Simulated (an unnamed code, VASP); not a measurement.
**Hf: VASP beside the unnamed code**

```
CELL_PARAMETERS angstrom
5.02215 0.00000 0.00000
-2.51108 4.34931 0.00000
0.00000 0.00000 3.06522
ATOMIC_POSITIONS crystal
Hf 0.00000 0.00000 0.00000
Hf 0.66667 0.33333 0.33755
Hf 0.33333 0.66667 0.66245
```

Alike in both runs: functional PBE; k mesh 6 × 6 × 6; occupations gaussian, width 0.1 eV; no spin polarisation.

The unnamed code relaxed the structure, and its values are those at the end. VASP's run is a single point on that final structure, the one shown.

|  | VASP | unnamed code |
| --- | --- | --- |
| version | VASP 6.6.1 | unnamed code |
| potentials or method | VASP PAW PBE potentials, release 64 (Hf_pv) | scalar-relativistic, plane waves, PAW |
| plane-wave cutoff (eV) | 520 | 420 |
| valence electrons in the cell | 30 | 78 |

```tsv
	VASP	unnamed code	unnamed code less VASP
gap on the k mesh at the Fermi level (eV)	none	none	-
pressure (GPa)	-0.4	0.0	+0.34
```

A gap of «none» marks a metal or a gap that the smearing closes. VASP's potentials hold 30 valence electrons a cell and the unnamed code's 78, so a difference there can come from the potentials and not from the codes.

Neither program's run includes spin-orbit coupling.

Cost of the runs:

|  | VASP | unnamed code |
| --- | --- | --- |
| wall time | not given | 121 s |
| run on | 1 core | 1 thread |
| processor | Intel Xeon Platinum 8259CL (Skylake/Cascade Lake) | Arm Neoverse N1 |
| launch command | `mpirun -np 1 vasp_std > vasp.out` | `dft run input.yaml --threads 1 --pin off --max-ram 2560MiB --backend cpu --events-out ev --progress --plain --runs-dir out` |

Each run was timed once on a host shared with other jobs, which can slow it. The unnamed code's time covers its whole relaxation, of 8 steps. The unnamed code was a development build.
